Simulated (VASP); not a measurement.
A run of VASP 6.6.1:

Contents of INCAR:

```
ALGO     = Normal         # electronic algorithm
EDIFF    = 1E-6           # SCF threshold, eV
ENCUT    = 520            # plane-wave cutoff, eV
GGA      = PE             # functional
ISIF     = 2              # what is computed and relaxed
ISMEAR   = -1             # smearing method
IVDW     = 12             # dispersion correction
LASPH    = True           # aspherical terms in the spheres
LCHARG   = False          # write CHGCAR
LREAL    = Auto         
LUSENCCL = False        
LWAVE    = False          # write WAVECAR
NBANDS   = 135            # bands
NELM     = 80             # most SCF steps
PREC     = Accurate       # precision mode
SIGMA    = 0.05           # smearing width, eV
```

File KPOINTS:

```
k-points
0
Gamma
  2 3 1
```

Contents of POSCAR:

```
MgRh16
1.0
    7.6000000000      0.0000000000      0.0000000000
    0.0000000000      5.3740120000      0.0000000000
    0.0000000000      0.0000000000     17.0305090000
Rh Mg
16 1
Direct
    0.2500000000      0.2500000000      0.0587182098
    0.7500000000      0.2500000000      0.0587182098
    0.2500000000      0.7500000000      0.0587182098
    0.7500000000      0.7500000000      0.0587182098
   -0.0028184211     -0.0000154447      0.1273684774
    0.5028165789     -0.0000156308      0.1273654240
   -0.0035076316      0.5000124674      0.1294510927
    0.5035068421      0.5000124674      0.1294553204
    0.2499980263      0.2586609408      0.2105956434
    0.7499990789      0.2506269059      0.2160774525
    0.2499981579      0.7412705815      0.2106898273
    0.7499989474      0.7494709725      0.2161238399
    0.0187467105      0.0000087458      0.2823199236
    0.4812488158      0.0000089319      0.2823205695
    0.0037240789      0.4999568293      0.2862957883
    0.4962700000      0.4999573875      0.2863019537
    0.7499939474      0.9999179384      0.3673778042
```

Potentials or basis: VASP PAW PBE potentials, release 64 (Rh_pv, Mg).

Run with:

```console
$ cat potpaw_PBE.64/Rh_pv/POTCAR potpaw_PBE.64/Mg/POTCAR > POTCAR
$ mpirun -np 1 vasp_std > vasp.out
```

Hardware: 1 × NVIDIA H100 80GB with 1 thread of AMD EPYC 7R13 Processor (Zen 3), on a shared host.

Question: How long does it take, and how much memory?

Answer: Wall time 120 s on 1 × NVIDIA H100 80GB with 1 thread of AMD EPYC 7R13 Processor (Zen 3), with other jobs on the host, peak memory 1.7 GiB. Counts: scf iterations 38, k points 4.
